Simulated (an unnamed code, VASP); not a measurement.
**Sb2Se3 in VASP and in the unnamed code**

The input INCAR:

```
SYSTEM = Sb2Se3
PREC     = Accurate       ! precision mode
ENCUT    = 500            ! plane-wave cutoff, eV
EDIFF    = 1E-7           ! SCF threshold, eV
ISMEAR   = 0              ! smearing method
SIGMA    = 0.15           ! smearing width, eV
LREAL    = .False.        ! projectors in reciprocal space
LASPH    = .True.         ! aspherical terms in the spheres
NELM     = 120            ! most SCF steps
ALGO     = Normal         ! electronic algorithm
ISIF     = 3              ! what is computed and relaxed
LWAVE    = .False.        ! write WAVECAR
LCHARG   = .False.        ! write CHGCAR
GGA      = PE             ! functional
IBRION   = 2              ! ionic algorithm
NSW      = 36             ! ionic steps
EDIFFG   = -0.08          ! ionic threshold
GGA_COMPAT= .False.      
NELMIN   = 4
```

KPOINTS

```
Automatic mesh
0
Gamma
  3 3 2
  0 0 0
```

The input POSCAR:

```
Sb2Se3
1.0
    4.8721394700      0.0000000000      0.0000000000
   -2.4360697400      4.2193965500      0.0000000000
    0.0000000000      0.0000000000      8.0482880800
Sb Se
2 3
Direct
    0.3333333300      0.6666666700      0.5000000000
    0.0000000000      0.0000000000      0.0000000000
    0.3333333300      0.6666666700      0.7357271100
    0.3333333300      0.6666666700      0.2642728900
    0.3333333300      0.6666666700      0.0000000000
```

Input for the unnamed code:

```yaml
crystal:
  lattice:
    - [4.87213947, 0.0, 0.0]
    - [-2.43606974, 4.21939655, 0.0]
    - [0.0, 0.0, 8.04828808]
  atoms:
    - { symbol: Sb, position: [0.33333333, 0.66666667, 0.5] }
    - { symbol: Sb, position: [0.0, 0.0, 0.0] }
    - { symbol: Se, position: [0.33333333, 0.66666667, 0.73572711] }
    - { symbol: Se, position: [0.33333333, 0.66666667, 0.26427289] }
    - { symbol: Se, position: [0.33333333, 0.66666667, 0.0] }
basis:
  ecutwfc: 420
kpoints:
  mp_grid: { grid: [3, 3, 2] }
hamiltonian:
  xc: pbe
scf:
  occupations: { method: gaussian, width: 0.15 }
  lower_state_search: "off"
output:
  forces: true
  stress: true
  eigenvalues: true
relax:
  adjacent_minimum: "off"
  f_tol: 0.08
  max_steps: 16
  cell: { stress_tol: 0.8 }
```

Alike in both runs: task relaxation of cell and atoms; functional PBE; k mesh 3 × 3 × 2; occupations gaussian, width 0.15 eV; no spin polarisation.

|  | VASP | unnamed code |
| --- | --- | --- |
| version | VASP 6.6.1 | unnamed code |
| potentials or method | VASP PAW PBE potentials, release 64 (Sb, Se), cutoff 500 eV | scalar-relativistic, plane waves, PAW |
| valence electrons in the cell | 28 | 78 |

The unnamed code gave:

| Item | Value |
| --- | --- |
| gap on the k mesh at the Fermi level, each at its own relaxed structure (eV) | none |
| relaxed volume (Å³/atom) | 43.44 |
| relaxed length of the cell vector where the two differ most in proportion (Å) | 11.034 |

Problem. What did VASP give for the same quantities?

Solution. gap on the k mesh at the Fermi level, each at its own relaxed structure (eV): none; relaxed volume (Å³/atom): 43.34; relaxed length of the cell vector where the two differ most in proportion (Å): 11.024.

A gap of «none» marks a metal or a gap that the smearing closes. VASP's potentials hold 28 valence electrons a cell and the unnamed code's 78, so a difference there can come from the potentials and not from the codes.

The k mesh is coarse, so the values compare programs but aren't converged. Neither program's run includes spin-orbit coupling. Noted on VASP's run: the volume moved by over 15 %.

Run times:

- unnamed code: 33 s of wall time on 1 thread of an Intel Xeon 6975P-C (Granite Rapids), started by `dft run input.yaml --threads 1 --pin off --max-ram 2560MiB --backend cpu --events-out ev --progress --plain --runs-dir out`.

Each run was timed once on a shared host, so it is rough. The unnamed code's time covers its whole relaxation, of 13 steps. The unnamed code was a development build.
